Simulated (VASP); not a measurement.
# BN (P6_3/mmc) in VASP: further runs, part 2 of 2

VASP 6.6.1. The steps go on from the part before.

### 5 Relaxation of shape and atoms at fixed volume, PBE+D3(BJ) (8.73 Å³/atom)

This run uses another cell than the first one, of 8.73 Å³/atom.

Input file INCAR:

```
  ALGO = Normal
  EDIFF = 1E-7
  EDIFFG = -0.01
  ENCUT = 600
  GGA = PE
  GGA_COMPAT = False
  IBRION = 2
  ISIF = 4
  ISMEAR = 0
  IVDW = 12
  LASPH = True
  LCHARG = False
  LREAL = False
  LWAVE = False
  NELM = 120
  NELMIN = 4
  NSW = 50
  PREC = Accurate
  SIGMA = 0.02
```

Input file KPOINTS:

```
k-points
0
Gamma
  12 12 4
```

Input file POSCAR:

```
BN
1.0
    2.4811114665      0.0000000000      0.0000000000
   -1.2405557332      2.1487055596      0.0000000000
    0.0000000000      0.0000000000      6.5492387255
B N
2 2
Direct
    0.3333333333      0.6666666667      0.2500000000
    0.6666666667      0.3333333333      0.7500000000
    0.3333333333      0.6666666667      0.7500000000
    0.6666666667      0.3333333333      0.2500000000
```

Command:

```sh
> cat potpaw_PBE.64/B/POTCAR potpaw_PBE.64/N/POTCAR > POTCAR
> mpirun -np 1 vasp_std > vasp.out
```

It took 50 s on 1 thread of Intel Xeon 8481C, shared host; peak memory 0.18 GiB.

Results (log left out):

```
Free energy                : -35.7205 eV
Energy gained by relaxing  : 5.9 meV/atom
Ionic steps                : 3
Pressure after relaxing    : 0.7 GPa
Band gap on the k mesh     : 4.20 eV (least direct gap 4.58 eV)
Dispersion energy per atom : -0.147 eV
```

Step by step:
```csv
step,energy change (eV),largest force (eV/Å),pressure (GPa),volume (Å³)
1,0.0000,0.0000,7.69,34.92
2,-0.0234,0.0000,0.21,34.92
3,-0.0235,0.0000,0.72,34.92
```

Final structure:
```
CELL_PARAMETERS angstrom
2.50467 0.00000 0.00000
-1.25234 2.16911 0.00000
0.00000 0.00000 6.42661
ATOMIC_POSITIONS crystal
B 0.33333 0.66667 0.25000
B 0.66667 0.33333 0.75000
N 0.33333 0.66667 0.75000
N 0.66667 0.33333 0.25000
```

Levels at points of the mesh, in eV from the valence-band top:
```csv
k point,band 5,band 6,band 7,band 8,band 9,band 10,band 11,band 12
"(0.00, 0.00, 0.00)",-1.37,-1.37,-1.31,-1.31,5.45,10.66,11.49,11.49
"(0.50, 0.00, 0.00)",-4.18,-4.09,-1.58,-0.38,4.20,5.77,9.53,9.89
"(0.00, 0.00, 0.50)",-1.34,-1.34,-1.34,-1.34,7.99,7.99,11.57,11.57
"(0.50, 0.00, 0.50)",-4.14,-4.14,-0.95,-0.95,4.70,4.70,9.90,9.90
```

### 6 Single point, PBE+D3(BJ)

This run uses another cell than the first one, of 8.97 Å³/atom.

Input file INCAR:

```
SYSTEM = BN
  PREC = Accurate
  ENCUT = 600
  EDIFF = 1E-6
  ISMEAR = 0
  SIGMA = 0.1
  LREAL = .FALSE.
  LASPH = .TRUE.
  NELM = 120
  ALGO = Normal
  ISIF = 2
  LWAVE = .FALSE.
  LCHARG = .FALSE.
  GGA = PE
  IVDW = 12
  NBANDS = 16
  GGA_COMPAT = .FALSE.
```

Input file KPOINTS:

```
regular mesh
0
G
  9 9 4
  0 0 0
```

Input file POSCAR:

```
BN
1.0
    2.4982400000      0.0000000000      0.0000000000
   -1.2491200000      2.1635393048      0.0000000000
    0.0000000000      0.0000000000      6.6357000000
B N
2 2
Direct
    0.3333333333      0.6666666667      0.2500000000
    0.6666666667      0.3333333333      0.7500000000
    0.3333333333      0.6666666667      0.7500000000
    0.6666666667      0.3333333333      0.2500000000
```

Potentials or basis: VASP PAW PBE potentials, release 64 (B, N).

Command:

```sh
> cat potpaw_PBE.64/B/POTCAR potpaw_PBE.64/N/POTCAR > POTCAR
> mpirun -np 1 vasp_std > vasp.out
```

OUTCAR:

```text
SYSTEM = BN
   PREC = Accurate
   ENCUT = 600
   EDIFF = 1E-6
   ISMEAR = 0
   LREAL = .FALSE.
   LASPH = .TRUE.
   NELM = 120
   ISIF = 2
   GGA = PE
   IVDW = 12
 IVDW          = 12

 ion  position               nearest neighbor table
   1  0.333  0.667  0.250-   4 1.44   4 1.44   4 1.44
   2  0.667  0.333  0.750-   3 1.44   3 1.44   3 1.44
   3  0.333  0.667  0.750-   2 1.44   2 1.44   2 1.44
   4  0.667  0.333  0.250-   1 1.44   1 1.44   1 1.44

  LATTYP: Found a hexagonal cell.
 ALAT       =     2.4982400000
 C/A-ratio  =     2.6561499296

  Lattice vectors:

 A1 = (   2.4982400000,   0.0000000000,   0.0000000000)
 A2 = (  -1.2491200000,   2.1635393048,   0.0000000000)
 A3 = (   0.0000000000,   0.0000000000,   6.6357000000)

Analysis of symmetry for initial positions (statically):
=====================================================================
 Subroutine PRICEL returns:
 Original cell was already a primitive cell.

 Routine SETGRP: Setting up the symmetry group for a
 hexagonal supercell.

 Subroutine GETGRP returns: Found 24 space group operations
 (whereof 12 operations were pure point group operations)
[... 175 lines left out ...]
 fundamental gap:      4.4062555409
 Fermi energy:         2.7242310706

 k-point     1 :       0.0000    0.0000    0.0000
  band No.  band energies     occupation
      1     -15.5323      2.00000
      2     -15.2373      2.00000
      3      -3.9427      2.00000
      4      -1.8145      2.00000
      5       0.9858      2.00000
      6       0.9858      2.00000
[... 433 lines left out ...]
      3      -5.6799      2.00000
      4      -5.5665      2.00000
      5      -4.8472      2.00000
      6      -4.8472      2.00000
[... 8 lines left out ...]
     15      19.4864      0.00000
     16      20.2282      0.00000

 [... further k-points ...]

------------------------ aborting loop because EDIFF is reached ----------------------------------------

 Edisp (eV)   -0.56768

 E8    (eV) :    -0.1663

  FORCE on cell =-STRESS in cart. coord.  units (eV):
  Direction    XX          YY          ZZ          XY          YZ          ZX
  --------------------------------------------------------------------------------------
  -------------------------------------------------------------------------------------
  Total       0.79665     0.79665    -0.07690     0.00000     0.00000    -0.00000
  in kB      35.58712    35.58712    -3.43532     0.00000     0.00000    -0.00000
  external pressure =       22.58 kB  Pullay stress =        0.00 kB

 VOLUME and BASIS-vectors are now :
 -----------------------------------------------------------------------------
  energy-cutoff  :      600.00
  volume of cell :       35.87
      direct lattice vectors                 reciprocal lattice vectors
     2.498240000  0.000000000  0.000000000     0.400281798  0.231102804  0.000000000
    -1.249120000  2.163539305  0.000000000     0.000000000  0.462205608  0.000000000
     0.000000000  0.000000000  6.635700000     0.000000000  0.000000000  0.150700002

 POSITION                                       TOTAL-FORCE (eV/Angst)
 -----------------------------------------------------------------------------------
     -0.00000      1.44236      1.65892        -0.000000      0.000000      0.000000
      1.24912      0.72118      4.97677         0.000000     -0.000000      0.000000
     -0.00000      1.44236      4.97677        -0.000000      0.000000      0.000000
      1.24912      0.72118      1.65892         0.000000     -0.000000      0.000000
 -----------------------------------------------------------------------------------
    total drift:                                0.000000     -0.000000      0.000000

  FREE ENERGIE OF THE ION-ELECTRON SYSTEM (eV)
  ---------------------------------------------------
  free  energy   TOTEN  =       -35.7211044270 eV

  energy  without entropy=      -35.7211044270  energy(sigma->0) =      -35.72110443
```

It took 17 s on 1 thread of Intel Xeon (Emerald Rapids), shared host; peak memory 0.17 GiB.

What came out:

- Free energy: -35.7211 eV
- Pressure: 2.3 GPa
- Band gap on the k mesh: 4.41 eV (least direct gap 4.66 eV)
- Dispersion energy per atom: -0.142 eV

A k mesh can miss the band edges.

### 7 Overview

```csv
task,cell,k mesh,smearing,gap on the mesh (eV),pressure (GPa)
single point,"a = 2.510, b = 2.510, c = 6.995 Å, angles 90.0, 90.0, 120.0°, 4 atoms",12 × 12 × 4,gaussian 0.02 eV,4.34,-1.3
relaxation of shape and atoms at fixed volume,"relaxed from a = 2.474, b = 2.474, c = 6.178 Å, angles 90.0, 90.0, 120.0°, 4 atoms",12 × 12 × 4,gaussian 0.02 eV,4.11,3.9
single point,"a = 2.501, b = 2.501, c = 6.245 Å, angles 90.0, 90.0, 120.0°, 4 atoms",12 × 12 × 4,gaussian 0.02 eV,4.15,2.2
relaxation of shape and atoms at fixed volume,"relaxed from a = 2.481, b = 2.481, c = 6.549 Å, angles 90.0, 90.0, 120.0°, 4 atoms",12 × 12 × 4,gaussian 0.02 eV,4.20,0.7
single point,"a = 2.498, b = 2.498, c = 6.636 Å, angles 90.0, 90.0, 120.0°, 4 atoms",9 × 9 × 4,gaussian 0.1 eV,4.41,2.3
```

Alike in all rows: level PBE+D3(BJ); potentials or basis VASP PAW PBE potentials, release 64 (B, N); no spin polarisation; cutoff (eV) 600.

Absolute energies hang on the potentials; compare differences alone.
